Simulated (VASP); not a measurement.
# Fe (Fm-3m) in VASP: notebook

The runs below take Fe through single point, with BLYP.

Program: VASP 6.6.1. These are calculated values, not measurements. Logs are shortened: lines on timing, memory, paths and dates and some standing lists are left out, and cuts for length are marked.

## 1. The cell of the first run

It takes space group Fm-3m (No. 225, cubic). The conventional cell has a = 3.351 Å, b = 3.351 Å, c = 3.351 Å, α = 90.00°, β = 90.00°, γ = 90.00°. Within 3.1 Å of Fe (site symmetry m-3m) lie 12 Fe at 2.37 Å.

## 2. Single point, BLYP (volume scaled by 0.88)

INCAR reads:

```
PREC     = Accurate       # precision mode
ENCUT    = 520            # plane-wave cutoff, eV
EDIFF    = 1E-6           # SCF threshold, eV
ISMEAR   = -1             # smearing method
SIGMA    = 0.1            # smearing width, eV
LREAL    = False          # projectors in reciprocal space
LASPH    = True           # aspherical terms in the spheres
NELM     = 80             # most SCF steps
ALGO     = Normal         # electronic algorithm
ISIF     = 2              # what is computed and relaxed
LWAVE    = False          # write WAVECAR
LCHARG   = False          # write CHGCAR
GGA      = B5             # functional
ALDAX    = 1.0          
AGGAX    = 1.0          
AGGAC    = 1.0          
ALDAC    = 0.0          
NBANDS   = 10             # bands
```

KPOINTS reads:

```
Automatic mesh
0
Gamma
  17 17 17
```

POSCAR reads:

```
Fe
1.0
    0.0000000000      1.6755394198      1.6755394198
    1.6755394198      0.0000000000      1.6755394198
    1.6755394198      1.6755394198      0.0000000000
Fe
1
Direct
    0.0000000000      0.0000000000      0.0000000000
```

Potentials or basis: VASP PAW PBE potentials, release 64 (Fe).

Command:

```bash
$ cat potpaw_PBE.64/Fe/POTCAR > POTCAR
$ mpirun -np 1 vasp_std > vasp.out
```

OUTCAR:

```text
PREC = Accurate
   ENCUT = 520
   EDIFF = 1E-6
   ISMEAR = -1
   LREAL = False
   LASPH = True
   NELM = 80
   ISIF = 2
   GGA = B5

 ion  position               nearest neighbor table
   1  0.000  0.000  0.000-

  LATTYP: Found a face centered cubic cell.
 ALAT       =     3.3510788396

  Lattice vectors:

 A1 = (   0.0000000000,   1.6755394198,   1.6755394198)
 A2 = (   1.6755394198,   0.0000000000,   1.6755394198)
 A3 = (   1.6755394198,   1.6755394198,   0.0000000000)

Analysis of symmetry for initial positions (statically):
=====================================================================
 Subroutine PRICEL returns:
 Original cell was already a primitive cell.

 Routine SETGRP: Setting up the symmetry group for a
 face centered cubic supercell.

 Subroutine GETGRP returns: Found 48 space group operations
 (whereof 48 operations were pure point group operations)
 out of a pool of 48 trial point group operations.

The static configuration has the point symmetry O_h .

Analysis of symmetry for dynamics (positions and initial velocities):
=====================================================================
 Subroutine PRICEL returns:
 Original cell was already a primitive cell.

 Routine SETGRP: Setting up the symmetry group for a
 face centered cubic supercell.

 Subroutine GETGRP returns: Found 48 space group operations
 (whereof 48 operations were pure point group operations)
 out of a pool of 48 trial point group operations.

The dynamic configuration has the point symmetry O_h .

 Subroutine INISYM returns: Found 48 space group operations
 (whereof 48 operations are pure point group operations),
 and found     1 'primitive' translations

----------------------------------------------------------------------------------------

                                     Primitive cell

  volume of cell :       9.4079

  direct lattice vectors                    reciprocal lattice vectors
     0.000000000  1.675539420  1.675539420    -0.298411362  0.298411362  0.298411362
     1.675539420  0.000000000  1.675539420     0.298411362 -0.298411362  0.298411362
     1.675539420  1.675539420  0.000000000     0.298411362  0.298411362 -0.298411362

  length of vectors
     2.369570572  2.369570572  2.369570572     0.516863640  0.516863640  0.516863640

  position of ions in fractional coordinates (direct lattice)
     0.000000000  0.000000000  0.000000000

  ion indices of the primitive-cell ions
   primitive index   ion index
                 1           1

----------------------------------------------------------------------------------------

 KPOINTS: Automatic mesh

Automatic generation of k-mesh.
 Grid dimensions read from file:
 generate k-points for:   17   17   17

 Generating k-lattice:

  Cartesian coordinates                     Fractional coordinates (reciprocal lattice)
    -0.017553610  0.017553610  0.017553610     0.058823529  0.000000000  0.000000000
     0.017553610 -0.017553610  0.017553610     0.000000000  0.058823529  0.000000000
     0.017553610  0.017553610 -0.017553610     0.000000000  0.000000000  0.058823529

  Length of vectors
     0.030403744  0.030403744  0.030403744

  Shift w.r.t. Gamma in fractional coordinates (k-lattice)
     0.000000000  0.000000000  0.000000000

 Subroutine IBZKPT returns following result:
 ===========================================

 Found    165 irreducible k-points:

 Following reciprocal coordinates:
            Coordinates               Weight
  0.000000  0.000000  0.000000      1.000000
  0.058824  0.000000  0.000000      8.000000
  0.117647  0.000000  0.000000      8.000000
  0.176471  0.000000  0.000000      8.000000
  0.235294  0.000000  0.000000      8.000000
  0.294118  0.000000  0.000000      8.000000
[... 16 lines left out ...]
 -0.176471  0.058824  0.000000     24.000000
 -0.117647  0.058824  0.000000     24.000000
 [... further k-points ...]
   k-points           NKPTS =    165   k-points in BZ     NKDIM =    165   number of bands    NBANDS=     10
   number of dos      NEDOS =    301   number of ions     NIONS =      1
   total plane-waves  NPLWV =   5832
   dimension x,y,z NGX =    18 NGY =   18 NGZ =   18
   dimension x,y,z NGXF=    36 NGYF=   36 NGZF=   36
   ions per type =               1
   NGX,Y,Z   is equivalent  to a cutoff of  12.63, 12.63, 12.63 a.u.
   NGXF,Y,Z  is equivalent  to a cutoff of  25.26, 25.26, 25.26 a.u.
 SYSTEM =  unknown system
   PREC   = accura    normal or accurate (medium, high low for compatibility)
   ISTART =      0    job   : 0-new  1-cont  2-samecut
   ICHARG =      2    charge: 1-file 2-atom 10-const
   ISPIN  =      1    spin polarized calculation?
   LNONCOLLINEAR =      F non collinear calculations
   LSORBIT =      F    spin-orbit coupling
   LASPH  =      T    aspherical Exc in radial PAW
   ENCUT  =  520.0 eV  38.22 Ry    6.18 a.u.   4.41  4.41  4.41*2*pi/ulx,y,z
   NELM   =     80;   NELMIN=  2; NELMDL= -5     # of ELM steps
   EDIFF  = 0.1E-05   stopping-criterion for ELM
   LREAL  =      F    real-space projection
   EDIFFG = 0.1E-04   stopping-criterion for IOM
   NSW    =      0    number of steps for IOM
   IBRION =     -1    ionic relax: 0-MD 1-quasi-New 2-CG
   NFREE  =      0    steps in history (QN), initial steepest desc. (CG)
   ISIF   =      2    stress and relaxation
   ISYM   =      2    0-nonsym 1-usesym 2-fastsym
   POTIM  = 0.5000    time-step for ionic-motion
   TEBEG  =    0.0;   TEEND  =   0.0 temperature during run
   PSTRESS=    0.0 pullay stress
   NELECT =       8.0000    total number of electrons
   NUPDOWN=      -1.0000    fix difference up-down
   EMIN   =  10.00;   EMAX   =-10.00  energy-range for DOS
   EFERMI =   0.00;   METHOD = LEGACY
   ISMEAR =    -1;   SIGMA  =   0.10  broadening in eV -4-tet -1-fermi 0-gaus
   EFERMI_NEDOS =   21; number of points for ismear=-14 and -15
   IALGO  =     38    algorithm
   IMIX   =      4    mixing-type and parameters
     AMIX     =   0.40;   BMIX     =  1.00
     AMIX_MAG =   1.60;   BMIX_MAG =  1.00
  volume/ion in A,a.u.               =       9.41        63.49
  Fermi-wavevector in a.u.,A,eV,Ry     =   1.550982  2.930932 32.729442  2.405546
  Thomas-Fermi vector in A             =   2.655567
   LORBIT       =      0    0 simple, 1 ext, 2 COOP (PROOUT), +10 PAW based schemes
   GGA     = B5    functional components
   LHFCALC =     F    Hartree Fock is set to
   AEXX    =    0.0000 exact exchange contribution
   IVDW    =     0    specifies the selected vdW correction
   LEPSILON=     F    determine dielectric tensor
   LRPA    =     F    only Hartree local field effects (RPA)
 non-spin polarized calculation
  energy-cutoff  :      520.00
  volume of cell :        9.41
 maximum number of plane-waves:       268
 NGX is ok and might be reduce to    18
   NGX =  9   NGY =  9   NGZ =  9

 number of electron       7.9999993 magnetization

 Free energy of the ion-electron system (eV)
  ---------------------------------------------------
  ext. energy  EPLUGINS =         0.00000000
  ---------------------------------------------------
  free energy    TOTEN  =        -6.85639864 eV

  energy without entropy =       -6.80332694  energy(sigma->0) =       -6.82986279

 E-fermi :   8.3014     XC(G=0): -13.6125

 val. band max:        8.2995273159   @ k =   0.1765   0.0588   0.0000
 cond. band min:       8.3066537591   @ k =  -0.1765   0.2941   0.1176
 fundamental gap:      0.0071264432
 Fermi energy:         8.3014359075

 k-point     1 :       0.0000    0.0000    0.0000
  band No.  band energies     occupation
      1      -0.8077      2.00000
      2       6.4478      2.00000
      3       6.4478      2.00000
      4       6.4478      2.00000
      5       8.1993      1.47036
      6       8.1993      1.47036
      7      32.6705      0.00000
      8      38.6567      0.00000
      9      38.6567      0.00000
     10      38.6567      0.00000

 k-point     2 :       0.0588    0.0000    0.0000
  band No.  band energies     occupation
      1      -0.6491      2.00000
      2       6.3860      2.00000
      3       6.4967      2.00000
      4       6.4967      2.00000
      5       8.1752      1.55880
      6       8.1752      1.55880
      7      32.5607      0.00000
      8      36.9567      0.00000
      9      38.5320      0.00000
     10      38.5320      0.00000

 k-point     3 :       0.1176    0.0000    0.0000
  band No.  band energies     occupation
      1      -0.1866      2.00000
      2       6.2233      2.00000
      3       6.6206      2.00000
      4       6.6206      2.00000
      5       8.1266      1.70341
      6       8.1266      1.70341
      7      31.7239      0.00000
      8      34.8362      0.00000
      9      38.2477      0.00000
     10      38.2477      0.00000

 k-point     4 :       0.1765    0.0000    0.0000
  band No.  band energies     occupation
      1       0.5338      2.00000
      2       6.0267      2.00000
      3       6.7449      2.00000
      4       6.7449      2.00000
      5       8.1297      1.69554
      6       8.1297      1.69554
      7      29.4502      0.00000
      8      33.9422      0.00000
      9      37.9360      0.00000
     10      37.9360      0.00000

 k-point     5 :       0.2353    0.0000    0.0000
  band No.  band energies     occupation
      1       1.4101      2.00000
      2       5.9175      2.00000
      3       6.7675      2.00000
      4       6.7675      2.00000
      5       8.2822      1.09578
      6       8.2822      1.09577
      7      26.6642      0.00000
      8      33.3662      0.00000
      9      37.6599      0.00000
     10      37.6599      0.00000

 k-point     6 :       0.2941    0.0000    0.0000
  band No.  band energies     occupation
      1       2.2384      2.00000
      2       6.0967      2.00000
      3       6.6736      2.00000
      4       6.6736      2.00000
      5       8.5841      0.11178
      6       8.5841      0.11178
      7      23.8981      0.00000
      8      32.7061      0.00000
      9      37.4318      0.00000
     10      37.4318      0.00000
[... 183 lines left out ...]
 k-point    21 :      -0.2941    0.0588    0.0000
  band No.  band energies     occupation
      1       2.5746      2.00000
      2       6.1148      2.00000
      3       6.5814      2.00000
      4       6.6932      2.00000
      5       8.4684      0.31698
      6       9.0933      0.00073
      7      23.0910      0.00000
      8      31.7995      0.00000
      9      35.8772      0.00000
     10      39.5308      0.00000

 k-point    22 :      -0.2353    0.0588    0.0000
  band No.  band energies     occupation
      1       1.8268      2.00000
      2       5.8326      2.00000
      3       6.7236      2.00000
      4       6.8231      2.00000
      5       8.1093      1.74464
      6       8.6999      0.03651
      7      25.8165      0.00000
      8      32.3065      0.00000
      9      36.4581      0.00000
     10      39.5251      0.00000

 k-point    23 :      -0.1765    0.0588    0.0000
  band No.  band energies     occupation
      1       0.9426      2.00000
      2       5.8915      2.00000
      3       6.7826      2.00000
      4       6.8405      2.00000
      5       7.9186      1.95743
      6       8.4102      0.50422
      7      28.6277      0.00000
      8      32.8358      0.00000
      9      36.9603      0.00000
     10      39.5412      0.00000

 k-point    24 :      -0.1176    0.0588    0.0000
  band No.  band energies     occupation
      1       0.1612      2.00000
      2       6.0829      2.00000
      3       6.7131      2.00000
      4       6.7215      2.00000
      5       7.9452      1.94480
      6       8.2662      1.17425
      7      31.1490      0.00000
      8      33.6077      0.00000
      9      37.1907      0.00000
     10      39.4965      0.00000

 [... further k-points ...]
[... 5 lines left out ...]
  --------------------------------------------------------------------------------------
  -------------------------------------------------------------------------------------
  Total        2.5460209      2.5460209      2.5460209      0.0000000      0.0000000      0.0000000
  in kB      433.5893457    433.5893457    433.5893457      0.0000000      0.0000000      0.0000000
  external PRESSURE =     433.5893457 kB  Pullay stress =       0.0000000 kB

 VOLUME and BASIS-vectors are now :
 -----------------------------------------------------------------------------
  energy-cutoff  :      520.00
  volume of cell :        9.41
      direct lattice vectors                 reciprocal lattice vectors
     0.000000000  1.675539420  1.675539420    -0.298411362  0.298411362  0.298411362
     1.675539420  0.000000000  1.675539420     0.298411362 -0.298411362  0.298411362
     1.675539420  1.675539420  0.000000000     0.298411362  0.298411362 -0.298411362

 POSITION                                       TOTAL-FORCE (eV/Angst)
 -----------------------------------------------------------------------------------
      0.00000      0.00000      0.00000        -0.000000      0.000000     -0.000000
 -----------------------------------------------------------------------------------
    total drift:                                0.000000     -0.000000      0.000000

  FREE ENERGIE OF THE ION-ELECTRON SYSTEM (eV)
  ---------------------------------------------------
  free  energy   TOTEN  =        -6.8563986352 eV

  energy  without entropy=       -6.8033269372  energy(sigma->0) =       -6.82986279
```

Wall time 20 s (1 thread of AMD EPYC 7R43 (Zen 3), shared host); peak memory 0.09 GiB.

What came out:

```
Free energy            : -6.8564 eV
Pressure               : 43.4 GPa
Band gap on the k mesh : zero (band 4 reaches 9.70 eV, above the bottom of band 5 at 7.43 eV)
```

Levels at points of the mesh, in eV from the Fermi level:
```csv
k point,band 1,band 2,band 3,band 4,band 5,band 6,band 7,band 8,band 9
"(0.00, 0.00, 0.00)",-9.11,-1.85,-1.85,-1.85,-0.10,-0.10,24.37,30.36,30.36
```

Caveat: the PAW data sets were made with another functional, which shifts forces and pressure a little; the run has no spin polarisation. Spin polarisation is off, so any magnetic state and its effect on volume and gap are missing.

## 3. Single point, BLYP (volume scaled by 0.92)

INCAR reads:

```
  AGGAC = 1.0
  AGGAX = 1.0
  ALDAC = 0.0
  ALDAX = 1.0
  ALGO = Normal
  EDIFF = 1E-7
  ENCUT = 520
  GGA = B5
  ISIF = 2
  ISMEAR = -1
  LASPH = True
  LCHARG = False
  LREAL = False
  LWAVE = False
  NBANDS = 10
  NELM = 100
  PREC = Accurate
  SIGMA = 0.1
```

KPOINTS reads:

```
k-points
0
Gamma
  17 17 17
```

POSCAR reads:

```
Fe
1.0
    0.0000000000      1.7005511583      1.7005511583
    1.7005511583      0.0000000000      1.7005511583
    1.7005511583      1.7005511583      0.0000000000
Fe
1
Direct
    0.0000000000      0.0000000000      0.0000000000
```

Potentials or basis: VASP PAW PBE potentials, release 64 (Fe).

Command:

```bash
$ cat potpaw_PBE.64/Fe/POTCAR > POTCAR
$ mpirun -np 1 vasp_std > vasp.out
```

Wall time 24 s (1 thread of AMD EPYC 7R43 (Zen 3), shared host); peak memory 0.09 GiB.

The run converged. Its results:

* Free energy: -6.9475 eV
* Pressure: 25.6 GPa
* Band gap on the k mesh: zero (band 4 reaches 9.07 eV, above the bottom of band 5 at 6.95 eV)

Levels at points of the mesh, in eV from the Fermi level:
| k point | band 2 | band 3 | band 4 | band 5 | band 6 | band 7 |
| --- | --- | --- | --- | --- | --- | --- |
| (0.00, 0.00, 0.00) | -1.74 | -1.74 | -1.74 | -0.10 | -0.10 | 24.00 |

Caveat: the PAW data sets were made with another functional, which shifts forces and pressure a little; the run has no spin polarisation. Spin polarisation is off, so any magnetic state and its effect on volume and gap are missing.

[end of part 1 of 2]
